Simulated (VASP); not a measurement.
Runs of VASP 6.6.1 on C. The structure is that of space group R-3m (No. 166), or close to it. The cells are those of the table. 

| task | cell | pressure (GPa) | largest force (eV/Å) |
| --- | --- | --- | --- |
| electric field gradients | a = 3.624 Å, angles 38.8°, 2 atoms | (b) | 0.86 |
| electric field gradients | a = 3.561 Å, angles 39.5°, 2 atoms | 21.6 | 0.83 |
| single point | a = 3.646 Å, angles 40.2°, 2 atoms | -13.6 | 0.87 |
| electric field gradients | a = 3.611 Å, angles 39.5°, 2 atoms | 7.9 | 0.86 |
| single point | a = 3.683 Å, angles 39.5°, 2 atoms | (a) | 0.89 |
| electric field gradients | a = 3.615, b = 3.642, c = 3.648 Å, angles 39.6, 39.3, 39.6°, 2 atoms | 1.9 | 0.88 |
| single point | a = 3.706 Å, angles 39.5°, 2 atoms | -13.2 | 0.89 |
| electric field gradients | a = 3.586 Å, angles 39.5°, 2 atoms | 14.4 | 0.85 |
| single point | a = 3.641 Å, angles 39.8°, 2 atoms | -6.3 | 0.87 |

Alike in all rows: level PBEsol; potentials or basis VASP PAW PBE potentials, release 64 (C); no spin polarisation; k mesh 17 × 17 × 17; cutoff (eV) 520; smearing fermi-dirac 0.03 eV.

**Question.** Fill in the values left out.

**Answer.** (a) -8.7; (b) 20.6.

Caveats: this functional lacks dispersion, which binds layers or chains, so the pressure and a relaxed spacing across them are unreliable; the PAW data sets were made with another functional, which shifts forces and pressure a little; the stress differs along the axes, from 1 to 30 GPa (at least some runs); the stress differs along the axes, from 2 to 32 GPa (at least some runs); the stress differs along the axes, from -21 to 1 GPa (at least some runs); the stress differs along the axes, from 1 to 11 GPa (at least some runs); the stress differs along the axes, from -13 to 1 GPa (at least some runs).

Timing: 9 timed runs behind this (inputs of 2 atoms) needed 64 s to 13 min of wall time each (median 83 s), on one MPI rank of AMD EPYC 9R45 (Zen 5) or Intel Xeon 8259CL. Launch command: `mpirun -np 1 vasp_std > vasp.out`. The hosts were shared, so the times are rough.
